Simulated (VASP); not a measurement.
# ZnS (P1) in VASP: single point with PBE

Aim: the single point of ZnS with PBE.

Program: VASP 6.6.1. These are calculated values, not measurements. Logs are shortened: lines on timing, memory, paths and dates and some standing lists are left out, and cuts for length are marked.

**1. The cell of the first run**

The typed cell holds 16 atoms: a = 7.620 Å, b = 7.620 Å, c = 7.620 Å, α = 60.00°, β = 60.00°, γ = 60.00°.

**2. Single point, PBE**

The input, INCAR:

```
SYSTEM = ZnS
PREC = Accurate ; ENCUT = 520
EDIFF = 1E-6 ; ISMEAR = -1
SIGMA = 0.02 ; LREAL = Auto
LASPH = .True. ; NELM = 80
ALGO = Normal ; ISIF = 2
LWAVE = .False. ; LCHARG = .False.
GGA = PE ; NBANDS = 86
```

The input, KPOINTS:

```
regular mesh
0
Gamma
  2 2 2
  0 0 0
```

The input, POSCAR:

```
ZnS
1.0
    0.0000000000      5.3881911062      5.3881911062
    5.3881911062      0.0000000000      5.3881911062
    5.3881911062      5.3881911062      0.0000000000
Zn S
8 8
Direct
    0.1323788422      0.1404117792      0.1115926455
    0.1241221751      0.1123061503      0.6280460239
    0.1204515555      0.6450767858      0.1229607464
    0.1235007235      0.6331760386      0.6190894930
    0.6143261133      0.1296597478      0.1358965348
    0.6289132908      0.1404348853      0.6308395402
    0.6367946000      0.6261368488      0.1193732715
    0.6353234198      0.6017308845      0.6284205466
   -0.0103636822      0.0165240056     -0.0008502854
   -0.0024572254      0.0055950131      0.4925313427
    0.0057533223      0.5064918720      0.0018930286
    0.0035670598      0.5025872221      0.4933954545
    0.5054038445     -0.0001218405      0.0051647203
    0.5079205518     -0.0159361460      0.5164037327
    0.4961190959      0.5083708885      0.0024602876
    0.5024258507      0.5056779625      0.4885939359
```

Potentials or basis: VASP PAW PBE potentials, release 64 (Zn, S).

Command:

```
$ cat potpaw_PBE.64/Zn/POTCAR potpaw_PBE.64/S/POTCAR > POTCAR
$ mpirun -np 1 vasp_std > vasp.out
```

OUTCAR:

```text
SYSTEM = ZnS
   PREC = Accurate
   ENCUT = 520
   EDIFF = 1E-6
   ISMEAR = -1
   LREAL = Auto
   LASPH = .True.
   NELM = 80
   ISIF = 2
   GGA = PE

 ion  position               nearest neighbor table
   1  0.132  0.140  0.112-  11 2.28  13 2.32   9 2.36  10 2.37
   2  0.124  0.112  0.628-  10 2.30   9 2.32  14 2.39  12 2.43
   3  0.120  0.645  0.123-  12 2.31   9 2.31  11 2.33  15 2.34
   4  0.124  0.633  0.619-  10 2.32  12 2.34  16 2.36  11 2.38
   5  0.614  0.130  0.136-  13 2.30   9 2.34  15 2.36  14 2.37
   6  0.629  0.140  0.631-  16 2.28  10 2.30  13 2.33  14 2.44
[... 8 lines left out ...]
  15  0.496  0.508  0.002-   8 2.34   7 2.34   3 2.34   5 2.36
  16  0.502  0.506  0.489-   6 2.28   7 2.30   8 2.30   4 2.36

  LATTYP: Found a face centered cubic cell.
 ALAT       =    10.7763822124

  Lattice vectors:

 A1 = (   0.0000000000,   5.3881911062,   5.3881911062)
 A2 = (   5.3881911062,   0.0000000000,   5.3881911062)
 A3 = (   5.3881911062,   5.3881911062,   0.0000000000)

Analysis of symmetry for initial positions (statically):
=====================================================================
 Subroutine PRICEL returns:
 Original cell was already a primitive cell.

 Routine SETGRP: Setting up the symmetry group for a
 face centered cubic supercell.

 Subroutine GETGRP returns: Found  1 space group operations
 (whereof  1 operations were pure point group operations)
 out of a pool of 48 trial point group operations.

The static configuration has the point symmetry C_1 .

Analysis of symmetry for dynamics (positions and initial velocities):
=====================================================================
 Subroutine PRICEL returns:
 Original cell was already a primitive cell.

 Routine SETGRP: Setting up the symmetry group for a
 face centered cubic supercell.

 Subroutine GETGRP returns: Found  1 space group operations
 (whereof  1 operations were pure point group operations)
 out of a pool of 48 trial point group operations.

The dynamic configuration has the point symmetry C_1 .

 Subroutine INISYM returns: Found  1 space group operations
 (whereof  1 operations are pure point group operations),
 and found     1 'primitive' translations

----------------------------------------------------------------------------------------

                                     Primitive cell

  volume of cell :     312.8664

  direct lattice vectors                    reciprocal lattice vectors
     0.000000000  5.388191106  5.388191106    -0.092795521  0.092795521  0.092795521
     5.388191106  0.000000000  5.388191106     0.092795521 -0.092795521  0.092795521
     5.388191106  5.388191106  0.000000000     0.092795521  0.092795521 -0.092795521

  length of vectors
     7.620052939  7.620052939  7.620052939     0.160726557  0.160726557  0.160726557

  position of ions in fractional coordinates (direct lattice)
     0.132378842  0.140411779  0.111592645
     0.124122175  0.112306150  0.628046024
     0.120451555  0.645076786  0.122960746
     0.123500724  0.633176039  0.619089493
     0.614326113  0.129659748  0.135896535
     0.628913291  0.140434885  0.630839540
[... 8 lines left out ...]
     0.496119096  0.508370888  0.002460288
     0.502425851  0.505677963  0.488593936

  ion indices of the primitive-cell ions
   primitive index   ion index
                 1           1
                 2           2
                 3           3
                 4           4
                 5           5
                 6           6
[... 8 lines left out ...]
                15          15
                16          16

----------------------------------------------------------------------------------------

 KPOINTS: regular mesh

Automatic generation of k-mesh.
 Grid dimensions read from file:
 generate k-points for:    2    2    2

 Generating k-lattice:

  Cartesian coordinates                     Fractional coordinates (reciprocal lattice)
    -0.046397760  0.046397760  0.046397760     0.500000000  0.000000000  0.000000000
     0.046397760 -0.046397760  0.046397760     0.000000000  0.500000000  0.000000000
     0.046397760  0.046397760 -0.046397760     0.000000000  0.000000000  0.500000000

  Length of vectors
     0.080363278  0.080363278  0.080363278

  Shift w.r.t. Gamma in fractional coordinates (k-lattice)
     0.000000000  0.000000000  0.000000000

 Subroutine IBZKPT returns following result:
 ===========================================

 Found      8 irreducible k-points:

 Following reciprocal coordinates:
            Coordinates               Weight
  0.000000  0.000000  0.000000      1.000000
  0.500000  0.000000  0.000000      1.000000
  0.000000  0.500000  0.000000      1.000000
  0.000000  0.000000  0.500000      1.000000
  0.500000  0.500000  0.500000      1.000000
  0.500000  0.500000  0.000000      1.000000
  0.000000  0.500000  0.500000      1.000000
  0.500000  0.000000  0.500000      1.000000
   k-points           NKPTS =      8   k-points in BZ     NKDIM =      8   number of bands    NBANDS=     86
   number of dos      NEDOS =    301   number of ions     NIONS =     16
   total plane-waves  NPLWV = 216000
   dimension x,y,z NGX =    60 NGY =   60 NGZ =   60
   dimension x,y,z NGXF=   120 NGYF=  120 NGZF=  120
   ions per type =               8   8
   NGX,Y,Z   is equivalent  to a cutoff of  13.09, 13.09, 13.09 a.u.
   NGXF,Y,Z  is equivalent  to a cutoff of  26.18, 26.18, 26.18 a.u.
 SYSTEM =  ZnS
   PREC   = accura    normal or accurate (medium, high low for compatibility)
   ISTART =      0    job   : 0-new  1-cont  2-samecut
   ICHARG =      2    charge: 1-file 2-atom 10-const
   ISPIN  =      1    spin polarized calculation?
   LNONCOLLINEAR =      F non collinear calculations
   LSORBIT =      F    spin-orbit coupling
   LASPH  =      T    aspherical Exc in radial PAW
   ENCUT  =  520.0 eV  38.22 Ry    6.18 a.u.  14.17 14.17 14.17*2*pi/ulx,y,z
   NELM   =     80;   NELMIN=  2; NELMDL= -5     # of ELM steps
   EDIFF  = 0.1E-05   stopping-criterion for ELM
   LREAL  =      T    real-space projection
   EDIFFG = 0.1E-04   stopping-criterion for IOM
   NSW    =      0    number of steps for IOM
   IBRION =     -1    ionic relax: 0-MD 1-quasi-New 2-CG
   NFREE  =      0    steps in history (QN), initial steepest desc. (CG)
   ISIF   =      2    stress and relaxation
   ISYM   =      2    0-nonsym 1-usesym 2-fastsym
   POTIM  = 0.5000    time-step for ionic-motion
   TEBEG  =    0.0;   TEEND  =   0.0 temperature during run
   PSTRESS=    0.0 pullay stress
   NELECT =     144.0000    total number of electrons
   NUPDOWN=      -1.0000    fix difference up-down
   EMIN   =  10.00;   EMAX   =-10.00  energy-range for DOS
   EFERMI =   0.00;   METHOD = LEGACY
   ISMEAR =    -1;   SIGMA  =   0.02  broadening in eV -4-tet -1-fermi 0-gaus
   EFERMI_NEDOS =   21; number of points for ismear=-14 and -15
   IALGO  =     38    algorithm
   IMIX   =      4    mixing-type and parameters
     AMIX     =   0.40;   BMIX     =  1.00
     AMIX_MAG =   1.60;   BMIX_MAG =  1.00
  volume/ion in A,a.u.               =      19.55       131.96
  Fermi-wavevector in a.u.,A,eV,Ry     =   1.263987  2.388589 21.737533  1.597664
  Thomas-Fermi vector in A             =   2.397316
   LORBIT       =      0    0 simple, 1 ext, 2 COOP (PROOUT), +10 PAW based schemes
   GGA     = PE    functional components
   LHFCALC =     F    Hartree Fock is set to
   AEXX    =    0.0000 exact exchange contribution
   IVDW    =     0    specifies the selected vdW correction
   LEPSILON=     F    determine dielectric tensor
   LRPA    =     F    only Hartree local field effects (RPA)
 non-spin polarized calculation
  energy-cutoff  :      520.00
  volume of cell :      312.87
 maximum number of plane-waves:      8424
 NGX is ok and might be reduce to    60

 number of electron     143.9999996 magnetization

 Free energy of the ion-electron system (eV)
  ---------------------------------------------------
  ext. energy  EPLUGINS =         0.00000000
  ---------------------------------------------------
  free energy    TOTEN  =       -54.14289249 eV

  energy without entropy =      -54.14289249  energy(sigma->0) =      -54.14289249

 E-fermi :   2.7211     XC(G=0):  -9.6649

 val. band max:        2.2321522671   @ k =   0.0000   0.0000   0.0000
 cond. band min:       4.3277434436   @ k =   0.0000   0.0000   0.0000
 fundamental gap:      2.0955911765
 Fermi energy:         2.7211149438

 k-point     1 :       0.0000    0.0000    0.0000
  band No.  band energies     occupation
      1     -11.0218      2.00000
      2     -10.1734      2.00000
      3     -10.0899      2.00000
      4     -10.0852      2.00000
      5     -10.0203      2.00000
      6      -9.7712      2.00000
[... 76 lines left out ...]
     83       6.3256      0.00000
     84       8.5281      0.00000

 k-point     2 :       0.5000    0.0000    0.0000
  band No.  band energies     occupation
      1     -10.6261      2.00000
      2     -10.5796      2.00000
      3     -10.0622      2.00000
      4     -10.0288      2.00000
      5      -9.9396      2.00000
      6      -9.8887      2.00000
[... 76 lines left out ...]
     83       8.0717      0.00000
     84       8.2360      0.00000

 k-point     3 :       0.0000    0.5000    0.0000
  band No.  band energies     occupation
      1     -10.6415      2.00000
      2     -10.5600      2.00000
      3     -10.0803      2.00000
      4     -10.0144      2.00000
      5      -9.9367      2.00000
      6      -9.9208      2.00000
[... 76 lines left out ...]
     83       8.1344      0.00000
     84       8.2270      0.00000

 k-point     4 :       0.0000    0.0000    0.5000
  band No.  band energies     occupation
      1     -10.6365      2.00000
      2     -10.5712      2.00000
      3     -10.0550      2.00000
      4     -10.0277      2.00000
      5      -9.9483      2.00000
      6      -9.8781      2.00000
[... 76 lines left out ...]
     83       8.0925      0.00000
     84       8.2657      0.00000

 k-point     5 :       0.5000    0.5000    0.5000
  band No.  band energies     occupation
      1     -10.7121      2.00000
      2     -10.4476      2.00000
      3     -10.0859      2.00000
      4     -10.0309      2.00000
      5     -10.0143      2.00000
      6      -9.8728      2.00000
[... 76 lines left out ...]
     83       8.1380      0.00000
     84       8.2346      0.00000

 k-point     6 :       0.5000    0.5000    0.0000
  band No.  band energies     occupation
      1     -10.5150      2.00000
      2     -10.4516      2.00000
      3     -10.1774      2.00000
      4     -10.1118      2.00000
      5     -10.0892      2.00000
      6      -9.9469      2.00000
[... 76 lines left out ...]
     83       8.3560      0.00000
     84       8.3685      0.00000

 k-point     7 :       0.0000    0.5000    0.5000
  band No.  band energies     occupation
      1     -10.5216      2.00000
      2     -10.4400      2.00000
      3     -10.1790      2.00000
      4     -10.1156      2.00000
      5     -10.0855      2.00000
      6      -9.9556      2.00000
[... 76 lines left out ...]
     83       8.2826      0.00000
     84       8.3371      0.00000

 k-point     8 :       0.5000    0.0000    0.5000
  band No.  band energies     occupation
      1     -10.4958      2.00000
      2     -10.4615      2.00000
      3     -10.1898      2.00000
      4     -10.1129      2.00000
      5     -10.0707      2.00000
      6      -9.9904      2.00000
[... 76 lines left out ...]
     83       8.2224      0.00000
     84       8.3054      0.00000
 [bands above 84 left out]

------------------------ aborting loop because EDIFF is reached ----------------------------------------

  FORCE on cell =-STRESS in cart. coord.  units (eV):
  Direction    XX          YY          ZZ          XY          YZ          ZX
  --------------------------------------------------------------------------------------
  -------------------------------------------------------------------------------------
  Total        5.5165508      5.4359225      5.4134873     -0.3293439      0.0980270      0.0032291
  in kB       28.2500508     27.8371565     27.7222667     -1.6865578      0.5019928      0.0165361
  external PRESSURE =      27.9364913 kB  Pullay stress =       0.0000000 kB

 VOLUME and BASIS-vectors are now :
 -----------------------------------------------------------------------------
  energy-cutoff  :      520.00
  volume of cell :      312.87
      direct lattice vectors                 reciprocal lattice vectors
     0.000000000  5.388191106  5.388191106    -0.092795521  0.092795521  0.092795521
     5.388191106  0.000000000  5.388191106     0.092795521 -0.092795521  0.092795521
     5.388191106  5.388191106  0.000000000     0.092795521  0.092795521 -0.092795521

 POSITION                                       TOTAL-FORCE (eV/Angst)
 -----------------------------------------------------------------------------------
      1.35785      1.31457      1.46985        -0.145185      0.132367     -0.372805
      3.98916      4.05283      1.27392         0.010064      0.164025      0.639613
      4.13833      1.31155      4.12481        -0.074035      0.077326      0.052775
      6.74745      4.00122      4.07712        -0.020536      0.101574     -0.199190
      1.43087      4.04234      4.00874         0.404360      0.292110     -0.039156
      4.15577      6.78779      4.14540        -0.452391     -0.230030     -0.635910
[... 8 lines left out ...]
      2.75246      2.68644      5.41238        -0.206846      0.120659     -0.100575
      5.35733      5.33980      5.43186         0.346000      0.038899     -0.264996
 -----------------------------------------------------------------------------------
    total drift:                               -0.006295     -0.002965      0.002914

  FREE ENERGIE OF THE ION-ELECTRON SYSTEM (eV)
  ---------------------------------------------------
  free  energy   TOTEN  =       -54.1428924930 eV

  energy  without entropy=      -54.1428924930  energy(sigma->0) =      -54.14289249
```

It took 8.7 min on 1 thread of Intel Xeon 8481C, shared host; peak memory 0.54 GiB.

What came out:

```
Free energy            : -54.1429 eV
Pressure               : 2.8 GPa
Largest force          : 0.814 eV/Å
Band gap on the k mesh : 2.10 eV
```

Forces on the atoms (eV/Å):
```
Zn  -0.145  0.132 -0.373
Zn   0.010  0.164  0.640
Zn  -0.074  0.077  0.053
Zn  -0.021  0.102 -0.199
Zn   0.404  0.292 -0.039
Zn  -0.452 -0.230 -0.636
Zn  -0.120 -0.244 -0.064
Zn   0.499 -0.160  0.306
S    0.005  0.173  0.144
S   -0.134  0.102  0.177
S   -0.227 -0.374  0.372
S   -0.127  0.504 -0.209
S   -0.005 -0.292  0.036
S    0.249 -0.404  0.159
S   -0.207  0.121 -0.101
S    0.346  0.039 -0.265
```

Stress tensor (GPa, compression positive):
```
 2.83 -0.17  0.00
-0.17  2.78  0.05
 0.00  0.05  2.77
```

Caveat: the k points lie up to 0.50 Å⁻¹ apart; the atoms stand as in a frame of molecular dynamics. As with any semilocal functional, this PBE gap is likely too small.
